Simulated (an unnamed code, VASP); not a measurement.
**B2N in VASP and in the unnamed code**

```
CELL_PARAMETERS angstrom
0.00000 3.20732 7.20745
1.24717 0.00000 7.20745
1.24717 3.20732 0.00000
ATOMIC_POSITIONS crystal
B 0.28887 0.28887 0.71113
B 0.94066 0.94066 0.05934
B 0.71113 0.71113 0.28887
B 0.05934 0.05934 0.94066
N 0.38794 0.38794 0.61206
N 0.61206 0.61206 0.38794
```

Alike in both runs: functional PBE; k mesh 14 × 14 × 14; occupations gaussian, width 0.1 eV; no spin polarisation.

The unnamed code relaxed the structure, and its values are those at the end. VASP's run is a single point on that final structure, the one shown.

```csv
,VASP,unnamed code
version,VASP 6.6.1,unnamed code
potentials or method,"VASP PAW PBE potentials, release 64 (B, N)","scalar-relativistic, plane waves, PAW"
plane-wave cutoff (eV),600,420
valence electrons in the cell,22,22
```

VASP gave:

```
gap on the k mesh at the Fermi level (eV) : none
pressure (GPa)                            : -0.1
rms of the force components (eV/Å)        : 0.009
```

**Question.** Which values does the unnamed code return?

**Answer.** gap on the k mesh at the Fermi level (eV): none; pressure (GPa): 0.0; rms of the force components (eV/Å): 0.000.

A gap of «none» marks a metal or a gap that the smearing closes.

Run times:

- unnamed code: 82 s of wall time on 1 thread of an AMD EPYC 9R45 (Zen 5), started by `dft run input.yaml --threads 1 --pin off --max-ram 2560MiB --backend cpu --events-out ev --progress --plain --runs-dir out`.

Each time is that of a single run on a shared host, so it is rough. The unnamed code's time covers its whole relaxation, of 9 steps. The unnamed code was a development build. These times show the scale of the cost.
